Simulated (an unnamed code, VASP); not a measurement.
## Li3SeF in VASP and in the unnamed code

```xyz
5
Lattice="4.2812 0.0000 0.0000 0.0000 4.2812 0.0000 0.0000 0.0000 4.2020" Properties=species:S:1:pos:R:3 pbc="T T T"
Li    2.1406    0.0000    1.8360
Li    2.1406    2.1406    0.0309
Li    0.0000    2.1406    1.8360
Se    0.0000    0.0000    0.4148
F     2.1406    2.1406    2.1855
```

Alike in both runs: task relaxation of cell and atoms; functional PBE; k mesh 4 × 4 × 4; occupations gaussian, width 0.1 eV; no spin polarisation.

|  | VASP | unnamed code |
| --- | --- | --- |
| version | VASP 6.6.1 | unnamed code |
| potentials or method | VASP PAW PBE potentials, release 64 (Li_sv, Se, F), cutoff 600 eV | scalar-relativistic, plane waves, PAW |
| valence electrons in the cell | 22 | 32 |

|  | VASP | unnamed code | unnamed code less VASP |
| --- | --- | --- | --- |
| gap on the k mesh at the Fermi level, each at its own relaxed structure (eV) | 3.74 | 3.69 | -0.056 |
| relaxed volume (Å³/atom) | 12.76 | 12.84 | +0.081 |
| relaxed cell length with the largest relative difference (Å) | 3.997 | 4.014 | +0.0169 |

VASP's potentials hold 22 valence electrons a cell and the unnamed code's 32, so a difference there can come from the potentials and not from the codes.

Noted on VASP's run: the cutoff is short for stress, so the pressure is rough; the volume moved by over 15 %.

Run times:

- unnamed code: 10 s of wall time on 1 thread of an AMD EPYC 9R14 (Zen 4), started by `dft run input.yaml --threads 1 --pin off --max-ram 2048MiB --backend cpu --events-out ev --progress --plain --runs-dir out`.

Each run was timed once on a shared host, so it is rough. The unnamed code's time covers its whole relaxation, of 6 steps. The unnamed code was a development build.
